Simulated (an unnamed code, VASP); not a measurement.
## Li2O: VASP beside the unnamed code

```
Li O
1.0
     0.00000    2.32685    2.32685
     2.32685    0.00000    2.32685
     2.32685    2.32685    0.00000
Li O
2 1
Cartesian
  3.4903 3.4903 3.4903
  1.1634 1.1634 1.1634
  0.0000 0.0000 0.0000
```

Alike in both runs: task single point; functional BLYP; k mesh 6 × 6 × 6; occupations gaussian, width 0.1 eV; no spin polarisation; Hubbard terms O p U = 4.3 eV.

```csv
,VASP,unnamed code
version,VASP 6.6.1,unnamed code
potentials or method,"VASP PAW PBE potentials, release 64 (Li_sv, O)","scalar-relativistic, plane waves, PAW"
plane-wave cutoff (eV),750,420
valence electrons in the cell,12,12
```

The unnamed code gave:

| Property | Result |
| --- | --- |
| gap on the k mesh at the Fermi level (eV) | 6.65 |
| least direct gap on the mesh (eV) | 6.87 |
| pressure (GPa) | -3.9 |

Q: What did VASP give for the same quantities?

A: gap on the k mesh at the Fermi level (eV): 5.40; least direct gap on the mesh (eV): 5.60; pressure (GPa): -2.0.

VASP's potentials were made for PBE, not for BLYP. The programs project onto different local orbitals, so the same U acts differently, and such runs can settle in different states.

How long it took:

|  | VASP | unnamed code |
| --- | --- | --- |
| wall time | not given | 2 s |
| run on | 1 core | 1 thread |
| processor | Intel Xeon 8259CL | not recorded |
| launch command | `mpirun -np 1 vasp_std > vasp.out` | `dft run input.yaml --threads 1 --pin off --max-ram 1331MiB --backend cpu --events-out ev --progress --plain --runs-dir out` |

Each run was timed once on a host shared with other jobs, which can slow it. A run may also have computed things that aren't shown. The unnamed code was a development build.
